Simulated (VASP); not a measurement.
**Fe: relaxation of cell and atoms with LDA**

Fe:

```
CELL_PARAMETERS angstrom
-1.34606 1.34606 1.34606
1.34606 -1.34606 1.34606
1.34606 1.34606 -1.34606
ATOMIC_POSITIONS crystal
Fe 0.00000 0.00000 0.00000
```

```yaml
Program: VASP 6.6.1
Task: relaxation of cell and atoms
Functional: LDA
Potentials_or_basis: VASP PAW LDA potentials, release 64 (Fe)
Cutoff: 600 eV
k_mesh: 22 × 22 × 22
Occupations: gaussian, width 0.1 eV
Spin: collinear spin, ferromagnetic start
Starting_moments: "[2.05] μB"
Target_pressure: 25 GPa
Dipole_correction: no
Further_INCAR_settings: ALGO = Normal; EDIFF = 1e-07; IBRION = 2; EDIFFG = -0.004; NSW = 70; ISIF = 3
```

```yaml
Relaxed_volume: 9.53 Å³/atom
Relaxed_cell: a = 2.314 Å, b = 2.314 Å, c = 2.314 Å, α = 109.47°, β = 109.47°, γ = 109.47°
Space_group_after_relaxing_to_0.1_Å: Im-3m (No. 229)
Energy_change_on_relaxing_the_run_minimises_the_enthalpy: +29.1 meV/atom
Ionic_steps: 4
Pressure_after_relaxing: 25.0 GPa
Net_moment: 1.76 μB per cell
Site_moments: Fe +1.72 μB
Valence_electrons_inside_the_program's_atomic_spheres: Fe 7.71
```

Step by step:
| step | energy change (eV) | largest force (eV/Å) | pressure (GPa) | volume (Å³) |
| --- | --- | --- | --- | --- |
| 1 | 0.0000 | 0.0000 | 17.26 | 9.76 |
| 2 | 0.1196 | 0.0000 | 43.26 | 9.11 |
| 3 | 0.0284 | 0.0000 | 24.89 | 9.54 |
| 4 | 0.0291 | 0.0000 | 25.04 | 9.53 |

Final structure:
```
Fe
1.0
    -1.33583    1.33583    1.33583
     1.33583   -1.33583    1.33583
     1.33583    1.33583   -1.33583
Fe
1
Direct
  0.00000 0.00000 0.00000
```

Levels at points of the mesh, in eV from the Fermi level:
Spin up:
| k point | band 3 | band 4 | band 5 | band 6 | band 7 | band 8 |
| --- | --- | --- | --- | --- | --- | --- |
| (0.00, 0.00, 0.00) | -2.70 | -2.70 | -0.93 | -0.93 | 26.51 | 26.51 |
| (0.50, 0.00, 0.00) | -0.87 | -0.65 | 0.36 | 0.87 | 9.07 | 19.67 |
| (0.50, 0.50, 0.50) | 0.50 | 0.50 | 0.50 | 11.09 | 11.09 | 11.09 |
Spin down:
```tsv
k point	band 1	band 2	band 3	band 4	band 5	band 6	band 7
(0.00, 0.00, 0.00)	-9.27	-1.29	-1.29	-1.29	1.01	1.01	26.70
(0.50, 0.00, 0.00)	-5.01	-2.88	0.74	0.94	1.35	2.52	10.20
(0.50, 0.50, 0.50)	-4.68	-4.68	2.13	2.13	2.13	11.52	11.52
```

Wall time 83 s on 1 thread of Oxide Virtual Turin-like Processor (shared host), peak memory 0.15 GiB.

Caveat: the cell is relaxed towards a set pressure, so the run minimises the enthalpy, not the energy. Zero-point motion and thermal expansion aren't in these numbers.
